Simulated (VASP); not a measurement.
SiGe:

```
CELL_PARAMETERS angstrom
3.92528 0.00000 0.00000
0.00000 3.93059 0.00000
0.00000 0.00000 5.53686
ATOMIC_POSITIONS crystal
Si 0.75000 0.00000 0.87999
Si 0.25000 0.00000 0.12001
Ge 0.25000 0.50000 0.36938
Ge 0.75000 0.50000 0.63062
```

Base run:

```yaml
Program: VASP 6.6.1
Functional: PBE
Potentials_or_basis: VASP PAW PBE potentials, release 64 (Si, Ge_d)
Cutoff: 500 eV
k_mesh: 4 × 4 × 4
Occupations: gaussian, width 0.01 eV
Spin: no spin polarisation
```

Its results: band gap on the k mesh 0.37 eV (least direct gap 0.58 eV); pressure 2.2 GPa; largest force 0.090 eV/Å.

The run is repeated on the same cell with these changes: k mesh from 4 × 4 × 4 to 2 × 2 × 2. What comes out?

Band gap on the k mesh 0.37 eV (least direct gap 0.54 eV); pressure 4.3 GPa; largest force 0.266 eV/Å.

Caveats: some runs use coarse meshes; semilocal functionals underestimate gaps, and a narrow one can read as zero.

A k mesh can miss the band edges.

Of two timed runs behind this (PBE single point; inputs of 4 atoms), the shorter took 16 s of wall time and the longer 47 s, on one MPI rank of AMD EPYC (Zen 3) or Intel Xeon 8481C. Launch command: `mpirun -np 1 vasp_std > vasp.out`. The hosts were shared, so the times are rough.
